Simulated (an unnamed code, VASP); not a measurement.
## CdF2: VASP beside the unnamed code

```
Cd F
1.0
     0.00000    2.74070    2.74070
     2.74070    0.00000    2.74070
     2.74070    2.74070    0.00000
Cd F
1 2
Direct
  0.00000 0.00000 0.00000
  0.25000 0.25000 0.25000
  0.75000 0.75000 0.75000
```

Alike in both runs: functional PBE; k mesh 8 × 8 × 8; occupations gaussian, width 0.02 eV; no spin polarisation.

The unnamed code relaxed the structure, and its values are those at the end. VASP's run is a single point on that final structure, the one shown.

|  | VASP | unnamed code |
| --- | --- | --- |
| version | VASP 6.6.1 | unnamed code |
| potentials or method | VASP PAW PBE potentials, release 64 (Cd, F) | scalar-relativistic, plane waves, PAW |
| plane-wave cutoff (eV) | 600 | 420 |
| valence electrons in the cell | 26 | 34 |

|  | VASP | unnamed code | unnamed code less VASP |
| --- | --- | --- | --- |
| gap on the k mesh at the Fermi level (eV) | 2.89 | 2.91 | +0.027 |
| least direct gap on the mesh (eV) | 3.45 | 3.47 | +0.026 |
| pressure (GPa) | 0.4 | 0.0 | -0.36 |

VASP's potentials hold 26 valence electrons a cell and the unnamed code's 34, so a difference there can come from the potentials and not from the codes.

Time and hardware:

- unnamed code: 2.9 s of wall time on 2 threads of an Intel Xeon 6975P-C (Granite Rapids), started by `dft run input.yaml --threads 2 --pin off --max-ram 5120MiB --backend cpu --events-out ev --progress --plain --runs-dir out`.

Each time is that of a single run on a shared host, so it is rough. The unnamed code's time covers its whole relaxation, of 6 steps. The unnamed code was a development build.
